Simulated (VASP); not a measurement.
Set up this calculation in VASP 6.6.1, as the native input.

| Property | Result |
| --- | --- |
| Task | single point |
| Functional | LDA |
| Potentials or basis | VASP PAW LDA potentials, release 64 (Si) |
| Cutoff | 520 eV |
| k mesh | 2 × 2 × 2 |
| Occupations | fermi-dirac, width 0.05 eV |
| Spin | no spin polarisation |
| Dipole correction | no |
| Further INCAR settings | LREAL = Auto; ALGO = Normal; EDIFF = 1e-06; NBANDS = 48 |

The structure of Si (a cell with a defect) lies in POSCAR:

```
Si
1.0
    0.0000000000      5.4300000000      5.4300000000
    5.4300000000      0.0000000000      5.4300000000
    5.4300000000      5.4300000000      0.0000000000
Si
17
Direct
    0.0708287293     -0.0656537753     -0.1874953959
    0.1427071823      0.0708103131     -0.0379926335
    0.1035359116     -0.0438305709      0.3408471455
    0.1341988950      0.1755432781      0.4396500921
    0.0232412523      0.4319337017     -0.0764272560
    0.1703499079      0.5769797422     -0.0027992634
   -0.0282504604      0.5379742173      0.3783425414
    0.2677255985      0.5222375691      0.4766206262
    0.5289502762     -0.0398158379     -0.1115469613
    0.6890147330      0.0530110497      0.0068968692
    0.5248526703     -0.0367127072      0.3873941068
    0.6978637201      0.0596500921      0.5202946593
    0.5524033149      0.4435082873     -0.1137476980
    0.5694843462      0.6084162063      0.0826151013
    0.8227532228      0.4045027624      0.2935082873
    0.5186279926      0.6283701657      0.5054604052
    0.8089594843      0.6372651934      0.7016114180
```

The input as run:

INCAR

```
SYSTEM = Si
PREC = Accurate ; ENCUT = 520
EDIFF = 1E-6 ; ISMEAR = -1
SIGMA = 0.05 ; LREAL = Auto
LASPH = .TRUE. ; NELM = 80
ALGO = Normal ; ISIF = 2
LWAVE = .FALSE. ; LCHARG = .TRUE.
LELF = .TRUE. ; LVHAR = .TRUE.
NBANDS = 48
```

KPOINTS

```
Automatic mesh
0
G
  2 2 2
  0 0 0
```

Potentials or basis: VASP PAW LDA potentials, release 64 (Si).

Command:

```bash
$ cat potpaw_LDA.64/Si/POTCAR > POTCAR
$ mpirun -np 1 vasp_std > vasp.out
```

Results of the run:

The pressure is -3.6 GPa, the largest force is 2.459 eV/Å and the band gap on the k mesh is zero (bands 34 and 35 overlap by 0.02 eV).

Caveat: the k points lie up to 0.50 Å⁻¹ apart; the atoms stand as in a frame of molecular dynamics.

Wall time 2.1 min on 1 thread of AMD EPYC 9R45 96-Core Processor (Zen 5), with other jobs on the host, peak memory 0.34 GiB.
